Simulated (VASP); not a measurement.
# CaS (Fm-3m) in VASP: notebook

CaS is run at these levels: PBE; tasks: single point.

All numbers are computed with VASP 6.6.1; they aren't measurements. Logs are shortened: lines on timing, memory, paths and dates and some standing lists are left out, and cuts for length are marked.

### Step 1. The cell of the first run

It takes space group Fm-3m (No. 225, cubic). The conventional cell has a = 5.599 Å, b = 5.599 Å, c = 5.599 Å, α = 90.00°, β = 90.00°, γ = 90.00°. Within 3.7 Å of Ca (site symmetry m-3m) lie 6 S at 2.80 Å. S (site symmetry m-3m) has 6 Ca at 2.80 Å within 3.7 Å.

### Step 2. Single point, PBE

INCAR

```
SYSTEM = CaS
  PREC = Accurate
  ENCUT = 500
  EDIFF = 1E-6
  ISMEAR = 0
  SIGMA = 0.01
  LREAL = .False.
  LASPH = .True.
  NELM = 120
  ALGO = Normal
  ISIF = 2
  LWAVE = .False.
  LCHARG = .True.
  GGA = PE
  LELF = .True.
  LVHAR = .True.
  NBANDS = 15
  GGA_COMPAT = .False.
```

KPOINTS

```
regular mesh
0
Gamma
  3 3 3
  0 0 0
```

POSCAR

```
CaS
1.0
    0.0000000000      2.7992705300      2.7992705300
    2.7992705300      0.0000000000      2.7992705300
    2.7992705300      2.7992705300      0.0000000000
Ca S
1 1
Direct
    0.0000000000      0.0000000000      0.0000000000
    0.5000000000      0.5000000000      0.5000000000
```

Potentials or basis: VASP PAW PBE potentials, release 64 (Ca_sv, S).

Run with:

```sh
$ cat potpaw_PBE.64/Ca_sv/POTCAR potpaw_PBE.64/S/POTCAR > POTCAR
$ mpirun -np 1 vasp_std > vasp.out
```

OUTCAR:

```text
SYSTEM = CaS
   PREC = Accurate
   ENCUT = 500
   EDIFF = 1E-6
   ISMEAR = 0
   LREAL = .False.
   LASPH = .True.
   NELM = 120
   ISIF = 2
   GGA = PE

 ion  position               nearest neighbor table
   1  0.000  0.000  0.000-   2 2.80   2 2.80   2 2.80   2 2.80   2 2.80   2 2.80
   2  0.500  0.500  0.500-   1 2.80   1 2.80   1 2.80   1 2.80   1 2.80   1 2.80

  LATTYP: Found a face centered cubic cell.
 ALAT       =     5.5985410600

  Lattice vectors:

 A1 = (   0.0000000000,   2.7992705300,   2.7992705300)
 A2 = (   2.7992705300,   0.0000000000,   2.7992705300)
 A3 = (   2.7992705300,   2.7992705300,   0.0000000000)

Analysis of symmetry for initial positions (statically):
=====================================================================
 Subroutine PRICEL returns:
 Original cell was already a primitive cell.

 Routine SETGRP: Setting up the symmetry group for a
 face centered cubic supercell.

 Subroutine GETGRP returns: Found 48 space group operations
 (whereof 48 operations were pure point group operations)
 out of a pool of 48 trial point group operations.

The static configuration has the point symmetry O_h .

Analysis of symmetry for dynamics (positions and initial velocities):
=====================================================================
 Subroutine PRICEL returns:
 Original cell was already a primitive cell.

 Routine SETGRP: Setting up the symmetry group for a
 face centered cubic supercell.

 Subroutine GETGRP returns: Found 48 space group operations
 (whereof 48 operations were pure point group operations)
 out of a pool of 48 trial point group operations.

The dynamic configuration has the point symmetry O_h .

 Subroutine INISYM returns: Found 48 space group operations
 (whereof 48 operations are pure point group operations),
 and found     1 'primitive' translations

----------------------------------------------------------------------------------------

                                     Primitive cell

  volume of cell :      43.8697

  direct lattice vectors                    reciprocal lattice vectors
     0.000000000  2.799270530  2.799270530    -0.178617963  0.178617963  0.178617963
     2.799270530  0.000000000  2.799270530     0.178617963 -0.178617963  0.178617963
     2.799270530  2.799270530  0.000000000     0.178617963  0.178617963 -0.178617963

  length of vectors
     3.958766348  3.958766348  3.958766348     0.309375387  0.309375387  0.309375387

  position of ions in fractional coordinates (direct lattice)
     0.000000000  0.000000000  0.000000000
     0.500000000  0.500000000  0.500000000

  ion indices of the primitive-cell ions
[... 67 lines left out ...]
   EMIN   =  10.00;   EMAX   =-10.00  energy-range for DOS
   EFERMI =   0.00;   METHOD = LEGACY
   ISMEAR =     0;   SIGMA  =   0.01  broadening in eV -4-tet -1-fermi 0-gaus
   EFERMI_NEDOS =   21; number of points for ismear=-14 and -15
   IALGO  =     38    algorithm
   IMIX   =      4    mixing-type and parameters
     AMIX     =   0.40;   BMIX     =  1.00
     AMIX_MAG =   1.60;   BMIX_MAG =  1.00
  volume/ion in A,a.u.               =      21.93       148.02
  Fermi-wavevector in a.u.,A,eV,Ry     =   1.169661  2.210339 18.614219  1.368107
  Thomas-Fermi vector in A             =   2.306130
   LORBIT       =      0    0 simple, 1 ext, 2 COOP (PROOUT), +10 PAW based schemes
   GGA     = PE    functional components
   LHFCALC =     F    Hartree Fock is set to
   AEXX    =    0.0000 exact exchange contribution
   IVDW    =     0    specifies the selected vdW correction
   LEPSILON=     F    determine dielectric tensor
   LRPA    =     F    only Hartree local field effects (RPA)
 non-spin polarized calculation
 Gauss-broadening in eV      SIGMA  =   0.01
  energy-cutoff  :      500.00
  volume of cell :       43.87
 maximum number of plane-waves:      1139
 NGX is ok and might be reduce to    30
   NGX = 15   NGY = 15   NGZ = 15

 number of electron      15.9999998 magnetization

 Free energy of the ion-electron system (eV)
  ---------------------------------------------------
  ext. energy  EPLUGINS =         0.00000000
  ---------------------------------------------------
  free energy    TOTEN  =       -10.25623475 eV

  energy without entropy =      -10.25623475  energy(sigma->0) =      -10.25623475

 E-fermi :   3.2616     XC(G=0):  -9.5235

 val. band max:        3.1509411430   @ k =   0.0000   0.0000   0.0000
 cond. band min:       5.7118067504   @ k =   0.3333   0.3333   0.0000
 fundamental gap:      2.5608656074
 Fermi energy:         3.2616398485

 k-point     1 :       0.0000    0.0000    0.0000
  band No.  band energies     occupation
      1     -35.9366      2.00000
      2     -16.9223      2.00000
      3     -16.9223      2.00000
      4     -16.9223      2.00000
      5      -8.3471      2.00000
      6       3.1509      2.00000
      7       3.1509      2.00000
      8       3.1509      2.00000
      9       7.2541      0.00000
     10       7.2541      0.00000
     11       7.2541      0.00000
     12       7.6101      0.00000
     13       7.8908      0.00000
     14       7.8908      0.00000
[... 41 lines left out ...]
      2     -17.0544      2.00000
      3     -17.0301      2.00000
      4     -16.9568      2.00000
      5      -7.4940      2.00000
      6       0.7588      2.00000
      7       1.1878      2.00000
      8       1.9525      2.00000
      9       7.5654      0.00000
     10       9.2011      0.00000
     11       9.3970      0.00000
     12       9.5086      0.00000
     13      10.5643      0.00000
     14      11.4627      0.00000
     15      13.0717      0.00000

------------------------ aborting loop because EDIFF is reached ----------------------------------------

  FORCE on cell =-STRESS in cart. coord.  units (eV):
  Direction    XX          YY          ZZ          XY          YZ          ZX
  --------------------------------------------------------------------------------------
  -------------------------------------------------------------------------------------
  Total        1.2733108      1.2733108      1.2733108      0.0000000      0.0000000      0.0000000
  in kB       46.5029388     46.5029388     46.5029388      0.0000000      0.0000000      0.0000000
  external PRESSURE =      46.5029388 kB  Pullay stress =       0.0000000 kB

 VOLUME and BASIS-vectors are now :
 -----------------------------------------------------------------------------
  energy-cutoff  :      500.00
  volume of cell :       43.87
      direct lattice vectors                 reciprocal lattice vectors
     0.000000000  2.799270530  2.799270530    -0.178617963  0.178617963  0.178617963
     2.799270530  0.000000000  2.799270530     0.178617963 -0.178617963  0.178617963
     2.799270530  2.799270530  0.000000000     0.178617963  0.178617963 -0.178617963

 POSITION                                       TOTAL-FORCE (eV/Angst)
 -----------------------------------------------------------------------------------
      0.00000      0.00000      0.00000         0.000000     -0.000000      0.000000
      2.79927      2.79927      2.79927        -0.000000      0.000000     -0.000000
 -----------------------------------------------------------------------------------
    total drift:                               -0.000000      0.000000      0.000000

  FREE ENERGIE OF THE ION-ELECTRON SYSTEM (eV)
  ---------------------------------------------------
  free  energy   TOTEN  =       -10.2562347545 eV

  energy  without entropy=      -10.2562347545  energy(sigma->0) =      -10.25623475
```

OSZICAR:

```text
N       E                     dE             d eps       ncg     rms          rms(c)
DAV:   1     0.104602854751E+03    0.10460E+03   -0.75303E+03   120   0.972E+02
DAV:   2    -0.631675389264E+01   -0.11092E+03   -0.10552E+03   148   0.248E+02
DAV:   3    -0.103508037844E+02   -0.40340E+01   -0.39986E+01   155   0.471E+01
DAV:   4    -0.105245104217E+02   -0.17371E+00   -0.17366E+00   166   0.885E+00
DAV:   5    -0.105260994453E+02   -0.15890E-02   -0.15890E-02   155   0.889E-01    0.515E+00
DAV:   6    -0.102610642497E+02    0.26504E+00   -0.40643E-01   134   0.327E+00    0.351E+00
DAV:   7    -0.102497084676E+02    0.11356E-01   -0.13079E-01   164   0.213E+00    0.185E+00
DAV:   8    -0.102563497457E+02   -0.66413E-02   -0.16962E-02   134   0.116E+00    0.239E-01
DAV:   9    -0.102559891899E+02    0.36056E-03   -0.10704E-03   127   0.337E-01    0.788E-02
DAV:  10    -0.102561847614E+02   -0.19557E-03   -0.23795E-04   163   0.120E-01    0.300E-02
DAV:  11    -0.102562353050E+02   -0.50544E-04   -0.81901E-05   127   0.735E-02    0.256E-02
DAV:  12    -0.102562347545E+02    0.55048E-06   -0.66092E-06   148   0.171E-02
   1 F= -.10256235E+02 E0= -.10256235E+02  d E =-.378200E-56
```

stdout:

```text
POSCAR found type information on POSCAR CaS
 POSCAR found :  2 types and       2 ions
 scaLAPACK will be used
 LDA part: xc-table for (Slater+PW92), standard interpolation
 POSCAR, INCAR and KPOINTS ok, starting setup
 FFT: planning ... GRIDC
 FFT: planning ... GRID_SOFT
 FFT: planning ... GRID
 WAVECAR not read
 entering main loop
```

Wall time 9.3 s (1 thread of Intel Xeon Platinum 8375C at 2.90GHz (Ice Lake), shared host); peak memory 0.15 GiB.

What came out:

```
Free energy            : -10.2562 eV
Pressure               : 4.7 GPa
Band gap on the k mesh : 2.56 eV, indirect (least direct gap 3.29 eV)
```

Levels at points of the mesh, in eV from the valence-band top:
```tsv
k point	band 6	band 7	band 8	band 9	band 10	band 11
(0.00, 0.00, 0.00)	0.00	0.00	0.00	4.10	4.10	4.10
```

Caveat: the k points lie up to 0.65 Å⁻¹ apart.

[end of part 1 of 2]
